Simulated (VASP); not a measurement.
Here is a VASP 6.6.1 calculation.

Contents of POSCAR:

```
BN
1.0
    2.3508708835      0.0000000000      0.0000000000
   -1.1754354418      2.0359139061      0.0000000000
    0.0000000000      0.0000000000      6.8768339323
B N
2 2
Direct
    0.3333333333      0.6666666667      0.2500000000
    0.6666666667      0.3333333333      0.7500000000
    0.3333333333      0.6666666667      0.7500000000
    0.6666666667      0.3333333333      0.2500000000
```

File INCAR.step1:

```
SYSTEM = BN
PREC     = Accurate       ! precision mode
ENCUT    = 520            ! plane-wave cutoff, eV
ISMEAR   = 0              ! smearing method
SIGMA    = 0.02           ! smearing width, eV
LREAL    = .False.        ! projectors in reciprocal space
LASPH    = .True.         ! aspherical terms in the spheres
NELM     = 60             ! most SCF steps
NBANDS   = 16             ! bands
GGA      = PE             ! functional
ALGO     = Normal         ! electronic algorithm
EDIFF    = 1E-4           ! SCF threshold, eV
LWAVE    = .True.         ! write WAVECAR
LCHARG   = .False.        ! write CHGCAR
```

The input INCAR.step2:

```
SYSTEM = BN
PREC     = Accurate       ! precision mode
ENCUT    = 520            ! plane-wave cutoff, eV
EDIFF    = 1E-6           ! SCF threshold, eV
ISMEAR   = 0              ! smearing method
SIGMA    = 0.02           ! smearing width, eV
LREAL    = .False.        ! projectors in reciprocal space
LASPH    = .True.         ! aspherical terms in the spheres
NELM     = 60             ! most SCF steps
ALGO     = Normal         ! electronic algorithm
ISIF     = 2              ! what is computed and relaxed
LWAVE    = .False.        ! write WAVECAR
LCHARG   = .False.        ! write CHGCAR
METAGGA  = R2SCAN         ! meta-GGA
LMIXTAU  = .True.       
NBANDS   = 16             ! bands
ISTART   = 1
```

File KPOINTS:

```
Automatic mesh
0
Gamma
  12 12 4
  0 0 0
```

Potentials or basis: VASP PAW PBE potentials, release 64 (B, N).

The run is started by

```bash
$ cat potpaw_PBE.64/B/POTCAR potpaw_PBE.64/N/POTCAR > POTCAR
$ cp INCAR.step1 INCAR
$ mpirun -np 1 vasp_std > vasp.out
$ cp INCAR.step2 INCAR
$ mpirun -np 1 vasp_std > vasp.out
```

Problem. Predict the band gap on the k mesh.

Solution. 5.18 eV (least direct gap 5.88 eV).

Problem. What does it give for the pressure?

Solution. 58.1 GPa.

Stress tensor (GPa, compression positive):
```
87.34  0.00  0.00
 0.00 87.34  0.00
 0.00  0.00 -0.41
```

Caveat: the stress differs along the axes, from -0 to 87 GPa; the PAW data sets were made with another functional, which shifts forces and pressure a little. A k mesh can miss the band edges.

Cost: the r2SCAN single point behind this (4 atoms in its input) took 52 s (wall time) on one MPI rank of Intel Xeon 6975P-C (Granite Rapids). The host was shared, so the time is rough.
